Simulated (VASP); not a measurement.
Crystal: KMgF3.

```xyz
5
Lattice="3.9859 0.0000 0.0000 0.0000 3.9859 0.0000 0.0000 0.0000 3.9859" Properties=species:S:1:pos:R:3 pbc="T T T"
K     1.9929    1.9929    1.9929
Mg    0.0000    0.0000    0.0000
F     1.9929    0.0000    0.0000
F     0.0000    1.9929    0.0000
F     0.0000    0.0000    1.9929
```

- Program: VASP 6.6.1
- Task: relaxation of cell and atoms
- Functional: PBE
- Potentials or basis: VASP PAW PBE potentials, release 64 (K_sv, Mg, F)
- Cutoff: 600 eV
- k mesh: 6 × 6 × 6
- Occupations: fermi-dirac, width 0.02 eV
- Spin: no spin polarisation

At the start: pressure 3.2 GPa; volume 12.67 Å³/atom.

Task: Where does the relaxation end?

Result: Over 3 steps the energy falls by 5.5 meV/atom and the volume is 13.24 Å³/atom (+4.5 %); space group Pm-3m (No. 221, to 0.1 Å) before and after.

Step by step:
```csv
step,energy change (eV),largest force (eV/Å),pressure (GPa),volume (Å³)
1,0.0000,0.0000,3.24,63.33
2,-0.0269,0.0000,0.48,65.70
3,-0.0276,0.0000,-0.01,66.18
```

Final structure:
```
K Mg F
1.0
     4.04483    0.00000    0.00000
     0.00000    4.04483    0.00000
     0.00000    0.00000    4.04483
K Mg F
1 1 3
Direct
  0.50000 0.50000 0.50000
  0.00000 0.00000 0.00000
  0.50000 0.00000 0.00000
  0.00000 0.50000 0.00000
  0.00000 0.00000 0.50000
```

The PBE cell relaxation behind this (5 atoms in its input) needed 55 s on one MPI rank of Intel Xeon Platinum 8259CL (Skylake/Cascade Lake). The command was `mpirun -np 1 vasp_std > vasp.out`. The host was shared, so the time is rough.
